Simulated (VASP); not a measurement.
Here is a VASP 6.6.1 calculation.

Contents of INCAR:

```
  PREC = Accurate
  ENCUT = 500
  EDIFF = 1E-6
  ISMEAR = -1
  SIGMA = 0.05
  LREAL = F
  LASPH = T
  NELM = 120
  ALGO = Normal
  ISIF = 2
  LWAVE = F
  LCHARG = T
  LELF = T
  LVHAR = T
  NBANDS = 8
  GGA_COMPAT = F
```

File KPOINTS:

```
regular mesh
0
Gamma
  15 15 15
```

The input POSCAR:

```
Al
1.0
    2.6847885020      0.0000000000      0.0000000000
    0.0000000000      2.6847885020      0.0000000000
    0.0000000000      0.0000000000      2.6847885020
Al
1
Direct
    0.0000000000      0.0000000000      0.0000000000
```

Potentials or basis: VASP PAW LDA potentials, release 64 (Al).

Run with:

```sh
$ cat potpaw_LDA.64/Al/POTCAR > POTCAR
$ mpirun -np 1 vasp_std > vasp.out
```

Question: Predict the pressure.

Answer: -0.1 GPa.

Run time: the LDA single point behind this needed 13 s on one MPI rank of Intel Xeon 8259CL. The host was shared with other jobs, which can slow a run.
